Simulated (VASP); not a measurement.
# In3Sb in VASP: further runs, part 2 of 2

VASP 6.6.1.

### Step 3. Single point, PBEsol (29.42 Å³/atom)

This run uses another cell than the first one, of 29.42 Å³/atom.

The input, INCAR:

```
SYSTEM = In3Sb
ALGO = Normal
EDIFF = 1E-6
ENCUT = 520
GGA = PS
ISIF = 2
ISMEAR = -1
LASPH = .True.
LCHARG = .False.
LREAL = .False.
LWAVE = .False.
NBANDS = 30
NELM = 60
PREC = Accurate
SIGMA = 0.05
```

The input, KPOINTS:

```
k-points
0
Gamma
  6 6 6
  0 0 0
```

The input, POSCAR:

```
In3Sb
1.0
    4.9006135362      0.0000000000      0.0000000000
    0.0000000000      4.9006135362      0.0000000000
    0.0000000000      0.0000000000      4.9006135362
Sb In
1 3
Direct
    0.0000000000      0.0000000000      0.0000000000
    0.0000000000      0.5000000000      0.5000000000
    0.5000000000      0.0000000000      0.5000000000
    0.5000000000      0.5000000000      0.0000000000
```

Potentials or basis: VASP PAW PBE potentials, release 64 (Sb, In_d).

Run with:

```console
cat potpaw_PBE.64/Sb/POTCAR potpaw_PBE.64/In_d/POTCAR > POTCAR
mpirun -np 1 vasp_std > vasp.out
```

Wall time 73 s (1 thread of Intel Xeon 8259CL, shared host); peak memory 0.24 GiB.

It converged, with:

- Free energy: -13.2872 eV
- Pressure: -3.8 GPa
- Band gap on the k mesh: zero (bands 22 and 23 overlap by 3.33 eV)

Levels at points of the mesh, in eV from the Fermi level:
| k point | band 18 | band 19 | band 20 | band 21 | band 22 | band 23 | band 24 | band 25 | band 26 | band 27 |
| --- | --- | --- | --- | --- | --- | --- | --- | --- | --- | --- |
| (0.00, 0.00, 0.00) | -2.59 | -2.59 | -2.59 | -2.34 | -2.34 | 2.29 | 2.29 | 2.29 | 3.84 | 3.84 |
| (0.50, 0.00, 0.00) | -3.86 | -1.84 | -1.37 | -1.37 | -0.05 | -0.05 | 0.26 | 1.21 | 4.22 | 4.42 |
| (0.50, 0.50, 0.00) | -5.66 | -5.45 | -0.46 | -0.03 | 0.29 | 0.29 | 1.35 | 1.64 | 1.64 | 1.88 |
| (0.50, 0.50, 0.50) | -4.28 | -4.28 | -3.66 | -3.66 | -3.66 | -2.86 | 5.11 | 5.11 | 5.11 | 7.64 |

Caveat: the cell stands under tension; the PAW data sets were made with another functional, which shifts forces and pressure a little; spin-orbit coupling is left out, which moves the levels of the heavy elements.

### Step 4. Single point, PBEsol (29.99 Å³/atom)

This run uses another cell than the first one, of 29.99 Å³/atom.

The input, INCAR:

```
PREC = Accurate
ENCUT = 520
EDIFF = 1E-6
ISMEAR = -1
SIGMA = 0.05
LREAL = False
LASPH = True
NELM = 100
ALGO = Normal
ISIF = 2
LWAVE = False
LCHARG = False
GGA = PS
NBANDS = 30
```

The input, KPOINTS:

```
Automatic mesh
0
Gamma
  6 6 6
```

The input, POSCAR:

```
In3Sb
1.0
    4.9318284768      0.0000000000      0.0000000000
    0.0000000000      4.9318284768      0.0000000000
    0.0000000000      0.0000000000      4.9318284768
Sb In
1 3
Direct
    0.0000000000      0.0000000000      0.0000000000
    0.0000000000      0.5000000000      0.5000000000
    0.5000000000      0.0000000000      0.5000000000
    0.5000000000      0.5000000000      0.0000000000
```

Run with:

```console
cat potpaw_PBE.64/Sb/POTCAR potpaw_PBE.64/In_d/POTCAR > POTCAR
mpirun -np 1 vasp_std > vasp.out
```

It took 1.9 min on 1 thread of Intel Xeon 8259CL, shared host; peak memory 0.27 GiB.

The run converged. Its results:

```
Free energy            : -13.2310 eV
Pressure               : -4.3 GPa
Band gap on the k mesh : zero (bands 22 and 23 overlap by 3.25 eV)
```

Levels at points of the mesh, in eV from the Fermi level:
| k point | band 19 | band 20 | band 21 | band 22 | band 23 | band 24 | band 25 | band 26 |
| --- | --- | --- | --- | --- | --- | --- | --- | --- |
| (0.00, 0.00, 0.00) | -2.52 | -2.52 | -2.37 | -2.37 | 2.27 | 2.27 | 2.27 | 3.80 |
| (0.50, 0.00, 0.00) | -1.89 | -1.33 | -1.33 | -0.02 | -0.02 | 0.27 | 1.24 | 4.12 |
| (0.50, 0.50, 0.00) | -5.39 | -0.45 | -0.03 | 0.26 | 0.26 | 1.31 | 1.65 | 1.65 |
| (0.50, 0.50, 0.50) | -4.27 | -3.57 | -3.57 | -3.57 | -2.79 | 5.01 | 5.01 | 5.01 |

Caveat: the cell stands under tension; the PAW data sets were made with another functional, which shifts forces and pressure a little; spin-orbit coupling is left out, which moves the levels of the heavy elements.

### Step 5. Single point, PBEsol (atoms moved at random)

The input, INCAR:

```
  ALGO = Fast
  EDIFF = 1E-7
  ENCUT = 520
  GGA = PS
  ISIF = 2
  ISMEAR = -1
  LASPH = T
  LCHARG = F
  LREAL = F
  LWAVE = F
  NBANDS = 30
  NELM = 60
  PREC = Accurate
  SIGMA = 0.05
```

The input, KPOINTS:

```
k-points
0
Gamma
  6 6 6
```

The input, POSCAR:

```
In3Sb
1.0
    4.8369620000      0.0000000000      0.0000000000
    0.0000000000      4.8369620000      0.0000000000
    0.0000000000      0.0000000000      4.8369620000
Sb In
1 3
Direct
    0.0013580000      0.0052660000      0.0117560000
    0.0017840000      0.4943740000      0.5075110000
    0.5051020000      0.0118670000      0.4989590000
    0.5060830000      0.5022790000      0.0018730000
```

Potentials or basis: VASP PAW PBE potentials, release 64 (Sb, In_d).

Run with:

```console
cat potpaw_PBE.64/Sb/POTCAR potpaw_PBE.64/In_d/POTCAR > POTCAR
mpirun -np 1 vasp_std > vasp.out
```

OUTCAR:

```text
EDIFF = 1E-7
   ENCUT = 520
   GGA = PS
   ISIF = 2
   ISMEAR = -1
   LASPH = T
   LREAL = F
   NELM = 60
   PREC = Accurate

 ion  position               nearest neighbor table
   1  0.001  0.005  0.012-   3 3.36   2 3.37   3 3.39   4 3.39   2 3.40   4 3.41   4 3.43   2 3.44
                             4 3.45   3 3.45   2 3.47   3 3.48
   2  0.002  0.494  0.508-   3 3.35   1 3.37   3 3.37   4 3.39   1 3.40   4 3.42   4 3.43   1 3.44
                             4 3.45   3 3.47   1 3.47   3 3.49
[... 997 lines left out ...]
  --------------------------------------------------------------------------------------
  -------------------------------------------------------------------------------------
  Total       -1.8079467     -1.8223319     -1.8174883      0.0040168      0.0088989     -0.0081739
  in kB      -25.5963588    -25.8000188    -25.7314457      0.0568682      0.1259881     -0.1157236
  external PRESSURE =     -25.7092744 kB  Pullay stress =       0.0000000 kB

 VOLUME and BASIS-vectors are now :
 -----------------------------------------------------------------------------
  energy-cutoff  :      520.00
  volume of cell :      113.17
      direct lattice vectors                 reciprocal lattice vectors
     4.836962000  0.000000000  0.000000000     0.206741339  0.000000000  0.000000000
     0.000000000  4.836962000  0.000000000     0.000000000  0.206741339  0.000000000
     0.000000000  0.000000000  4.836962000     0.000000000  0.000000000  0.206741339

 POSITION                                       TOTAL-FORCE (eV/Angst)
 -----------------------------------------------------------------------------------
      0.00657      0.02547      0.05686         0.013031     -0.042297      0.000092
      0.00863      2.39127      2.45481         0.036570      0.088011     -0.006795
      2.44316      0.05740      2.41345        -0.023385     -0.105231      0.023207
      2.44790      2.42950      0.00906        -0.026216      0.059518     -0.016504
 -----------------------------------------------------------------------------------
    total drift:                                0.000191     -0.000082     -0.000147

  FREE ENERGIE OF THE ION-ELECTRON SYSTEM (eV)
  ---------------------------------------------------
  free  energy   TOTEN  =       -13.3717165713 eV

  energy  without entropy=      -13.3551719766  energy(sigma->0) =      -13.36344427
```

OSZICAR:

```text
N       E                     dE             d eps       ncg     rms          rms(c)
DAV:   1     0.390601901070E+03    0.39060E+03   -0.20403E+04  6720   0.178E+03
DAV:   2     0.228973346553E+02   -0.36770E+03   -0.36041E+03  6780   0.433E+02
DAV:   3    -0.120682419994E+02   -0.34966E+02   -0.34306E+02  8126   0.154E+02
DAV:   4    -0.134251233458E+02   -0.13569E+01   -0.13546E+01  7656   0.328E+01
DAV:   5    -0.134990140426E+02   -0.73891E-01   -0.73882E-01 10138   0.640E+00    0.371E+00
RMM:   6    -0.133885363424E+02    0.11048E+00   -0.20979E-01  7410   0.459E+00    0.200E+00
RMM:   7    -0.133727900201E+02    0.15746E-01   -0.52255E-02  8359   0.181E+00    0.654E-01
RMM:   8    -0.133714085273E+02    0.13815E-02   -0.13373E-02  8960   0.994E-01    0.124E-01
RMM:   9    -0.133716546312E+02   -0.24610E-03   -0.34771E-03 10191   0.384E-01    0.129E-01
RMM:  10    -0.133717266166E+02   -0.71985E-04   -0.77555E-04  8555   0.307E-01    0.531E-02
RMM:  11    -0.133716894687E+02    0.37148E-04   -0.37943E-04  8555   0.200E-01    0.363E-02
RMM:  12    -0.133717143930E+02   -0.24924E-04   -0.27702E-04 11304   0.963E-02    0.123E-02
RMM:  13    -0.133717160263E+02   -0.16333E-05   -0.22067E-05  9778   0.345E-02    0.602E-03
RMM:  14    -0.133717163826E+02   -0.35627E-06   -0.72679E-06 11433   0.144E-02    0.224E-03
RMM:  15    -0.133717167558E+02   -0.37324E-06   -0.93842E-07  7294   0.563E-03    0.648E-03
RMM:  16    -0.133717163174E+02    0.43843E-06   -0.31973E-07  4491   0.593E-03    0.100E-02
RMM:  17    -0.133717166522E+02   -0.33482E-06   -0.24904E-07  4066   0.610E-03    0.502E-03
RMM:  18    -0.133717165713E+02    0.80890E-07   -0.87937E-08  4040   0.284E-03
   1 F= -.13371717E+02 E0= -.13363444E+02  d E =-.165446E-01
```

Wall time 10 min (1 thread of Intel Xeon 8259CL, shared host); peak memory 0.44 GiB.

What came out:

```yaml
Free_energy: -13.3717 eV
Pressure: -2.6 GPa
Largest_force: 0.110 eV/Å
Band_gap_on_the_k_mesh: zero (bands 22 and 23 overlap by 3.48 eV)
```

Forces in eV/Å, atoms in the order of the input:
```
Sb   0.013 -0.042  0.000
In   0.037  0.088 -0.007
In  -0.023 -0.105  0.023
In  -0.026  0.060 -0.017
```

Caveat: the cell differs from its parent crystal (atoms moved at random); the PAW data sets were made with another functional, which shifts forces and pressure a little; spin-orbit coupling is left out, which moves the levels of the heavy elements.

### Step 6. The runs side by side

| cell | gap on the mesh (eV) | pressure (GPa) |
| --- | --- | --- |
| a = 4.869 Å, 4 atoms, atomic positions A | none | -3.2 |
| a = 4.901 Å, 4 atoms, atomic positions A | none | -3.8 |
| a = 4.932 Å, 4 atoms, atomic positions A | none | -4.3 |
| a = 4.837 Å, 4 atoms, atomic positions B | none | -2.6 |

Alike in all rows: task single point; level PBEsol; potentials or basis VASP PAW PBE potentials, release 64 (Sb, In_d); no spin polarisation; k mesh 6 × 6 × 6; cutoff (eV) 520; smearing fermi-dirac 0.05 eV.

Caveats: the PAW data sets were made with another functional, which shifts forces and pressure a little; spin-orbit coupling is left out, which moves the levels of the heavy elements; the cell stands under tension (at least some runs).

Total energies depend on the potentials used, so only differences within one code and one set of settings carry meaning.
